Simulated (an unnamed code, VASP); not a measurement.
## Two plane-wave programs on Hg2ICl

File INCAR:

```
SYSTEM = Hg2ICl
ALGO     = Normal         ! electronic algorithm
EDIFF    = 1E-6           ! SCF threshold, eV
ENCUT    = 520            ! plane-wave cutoff, eV
GGA      = PE             ! functional
ISIF     = 2              ! what is computed and relaxed
ISMEAR   = 0              ! smearing method
LASPH    = .True.         ! aspherical terms in the spheres
LCHARG   = .False.        ! write CHGCAR
LREAL    = .False.        ! projectors in reciprocal space
LWAVE    = .False.        ! write WAVECAR
NBANDS   = 27             ! bands
NELM     = 60             ! most SCF steps
PREC     = Accurate       ! precision mode
SIGMA    = 0.1            ! smearing width, eV
```

File KPOINTS:

```
k-points
0
Gamma
  4 4 4
  0 0 0
```

Contents of POSCAR:

```
Hg2ICl
1.0
    4.4715695800      0.0000000000      0.0000000000
    0.0000000000      4.4715695800      0.0000000000
    0.0000000000      0.0000000000      6.3397463700
Hg I Cl
2 1 1
Direct
    0.0000000000      0.0000000000      0.0000000000
    0.5000000000      0.5000000000      0.5000000000
    0.5000000000      0.5000000000      0.0000000000
    0.0000000000      0.0000000000      0.5000000000
```

Input for the unnamed code:

```yaml
crystal:
  lattice:
    - [4.47156958, 0.0, 0.0]
    - [0.0, 4.47156958, 0.0]
    - [0.0, 0.0, 6.33974637]
  atoms:
    - { symbol: Hg, position: [0.0, 0.0, 0.0] }
    - { symbol: Hg, position: [0.5, 0.5, 0.5] }
    - { symbol: I, position: [0.5, 0.5, 0.0] }
    - { symbol: Cl, position: [0.0, 0.0, 0.5] }
basis:
  ecutwfc: 420
kpoints:
  mp_grid: { grid: [4, 4, 4] }
hamiltonian:
  xc: pbe
scf:
  occupations: { method: gaussian, width: 0.1 }
  lower_state_search: "off"
output:
  forces: true
  stress: true
  eigenvalues: true
```

Change from the starting cell: species swapped into the Pb2SeS type (P4/mmm, No. 123).

Alike in both runs: task single point; functional PBE; k mesh 4 × 4 × 4; occupations gaussian, width 0.1 eV; no spin polarisation.

|  | VASP | unnamed code |
| --- | --- | --- |
| version | VASP 6.6.1 | unnamed code |
| potentials or method | VASP PAW PBE potentials, release 64 (Hg, I, Cl) | scalar-relativistic, plane waves, PAW |
| plane-wave cutoff (eV) | 520 | 420 |
| valence electrons in the cell | 38 | 64 |

|  | VASP | unnamed code | unnamed code less VASP |
| --- | --- | --- | --- |
| gap on the k mesh at the Fermi level (eV) | none | none | - |
| pressure (GPa) | -0.4 | -0.4 | -0.02 |
| traceless stress, the component that is largest in VASP (GPa) | -0.55 | -0.55 | 0.000 |

A gap of «none» marks a metal or a gap that the smearing closes. VASP's potentials hold 38 valence electrons a cell and the unnamed code's 64, so a difference there can come from the potentials and not from the codes.

Spin-orbit coupling is off throughout.

Time and hardware:

- unnamed code: 4.6 s of wall time on 1 thread of an Arm Neoverse V2, started by `dft run input.yaml --threads 1 --pin off --max-ram 2048MiB --backend cpu --events-out ev --progress --plain --runs-dir out`.

Each time is that of a single run on a host shared with other jobs, which can slow it. A time includes anything else that the run computed. The unnamed code was a development build.
